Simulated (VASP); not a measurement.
PtSe2:

```
Pt Se
1.0
     3.72865    0.00000    0.00000
    -1.86433    3.22911    0.00000
     0.00000    0.00000    5.27716
Pt Se
1 2
Direct
  0.00000 0.00000 0.00000
  0.33333 0.66667 0.24622
  0.66667 0.33333 0.75378
```

Base run:

* Program: VASP 6.6.1
* Functional: r2SCAN
* Potentials or basis: VASP PAW PBE potentials, release 64 (Pt, Se)
* Cutoff: 520 eV
* k mesh: 12 × 12 × 6
* Occupations: fermi-dirac, width 0.02 eV
* Spin: no spin polarisation

Its results: band gap on the k mesh zero (bands 11 and 12 overlap by 0.05 eV); pressure 1.4 GPa; largest force 0.019 eV/Å.

Task: The run is repeated on the same cell with these changes: functional from r2SCAN to PBE. What comes out?

Result: Band gap on the k mesh zero (bands 11 and 12 overlap by 0.16 eV); pressure 3.8 GPa; largest force 0.173 eV/Å.

Caveats: spin-orbit coupling is left out, which moves the levels of the heavy elements; the PAW data sets were made with another functional, which shifts forces and pressure a little (at least some runs); the cell stands under pressure (at least some runs).

Wall time of the runs with 3 atoms in the input: PBE single point, 64 s; r2SCAN single point, 4.4 min. They ran on one MPI rank of Intel Xeon Platinum 8124M (Skylake/Cascade Lake). Launch command: `mpirun -np 1 vasp_std > vasp.out`. The times give a sense of scale, and aren't a controlled comparison. The hosts were shared with other jobs.
